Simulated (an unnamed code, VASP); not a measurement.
## Two plane-wave programs on TePb

```xyz
4
Lattice="5.6385 0.0000 0.0000 -2.8192 4.8831 0.0000 0.0000 0.0000 6.7504" Properties=species:S:1:pos:R:3 pbc="T T T"
Pb    0.0000    3.2554   -0.4189
Pb    2.8192    1.6277    2.9563
Te    0.0000    3.2554    2.9503
Te    2.8192    1.6277    6.3254
```

Alike in both runs: task single point; functional PBE; k mesh 6 × 6 × 4; no spin polarisation.

|  | VASP | unnamed code |
| --- | --- | --- |
| version | VASP 6.6.1 | unnamed code |
| potentials or method | VASP PAW PBE potentials, release 64 (Pb_d, Te) | plane waves, PAW |
| plane-wave cutoff (eV) | 520 | 420 |
| occupations | gaussian, width 0.01 eV | fixed |
| valence electrons in the cell | 40 | 60 |

```tsv
	VASP	unnamed code	unnamed code less VASP
gap on the k mesh at the Fermi level (eV)	1.19	1.19	-0.001
pressure (GPa)	-1.5	-1.5	+0.03
traceless stress, the component that is largest in VASP (GPa)	-0.06	-0.06	0.000
```

VASP's potentials hold 40 valence electrons a cell and the unnamed code's 60, so a difference there can come from the potentials and not from the codes.

Spin-orbit coupling is off throughout.

Run times:

- unnamed code: 5.3 s of wall time on 2 threads of an Arm Neoverse V1, started by `dft run input.yaml --threads 2 --pin off --max-ram 2764MiB --backend cpu --events-out ev --progress --plain --runs-dir out`.

Each run was timed once on a host shared with other jobs, which can slow it. A time includes anything else that the run computed. The unnamed code was a development build. These times show the scale of the cost.
